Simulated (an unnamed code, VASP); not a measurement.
In4Ru in VASP and in the unnamed code

```
In Ru
1.0
     4.75828    0.00000    0.00000
     0.00000    4.75828    0.00000
     0.00000    0.00000    4.75828
In Ru
4 1
Direct
  0.50000 0.50000 0.50000
  0.00000 0.50000 0.50000
  0.50000 0.00000 0.50000
  0.50000 0.50000 0.00000
  0.00000 0.00000 0.00000
```

Change from the starting cell: species swapped into the Mn4N type (Pm-3m, No. 221).

Alike in both runs: task relaxation of cell and atoms; functional PBE; k mesh 4 × 4 × 4; occupations gaussian, width 0.2 eV; no spin polarisation.

```csv
,VASP,unnamed code
version,VASP 6.6.1,unnamed code
potentials or method,"VASP PAW PBE potentials, release 64 (In_d, Ru_pv), cutoff 600 eV","scalar-relativistic, plane waves, PAW"
valence electrons in the cell,66,68
```

```tsv
	VASP	unnamed code	unnamed code less VASP
gap on the k mesh at the Fermi level, each at its own relaxed structure (eV)	none	none	-
relaxed volume (Å³/atom)	31.54	30.86	-0.685
relaxed cell length with the largest relative difference (Å)	5.403	5.364	-0.0394
```

A gap of «none» marks a metal or a gap that the smearing closes. VASP's potentials hold 66 valence electrons a cell and the unnamed code's 68, so a difference there can come from the potentials and not from the codes.

Noted on VASP's run: the volume moved by over 15 %.

Run times:

- unnamed code: 14 s of wall time on 1 thread of an Intel Xeon Platinum 8488C (Sapphire Rapids), started by `dft run input.yaml --threads 1 --pin off --max-ram 2560MiB --backend cpu --events-out ev --progress --plain --runs-dir out`.

Each run was timed once on a shared host, so it is rough. The unnamed code's time covers its whole relaxation, of 6 steps. The unnamed code was a development build.
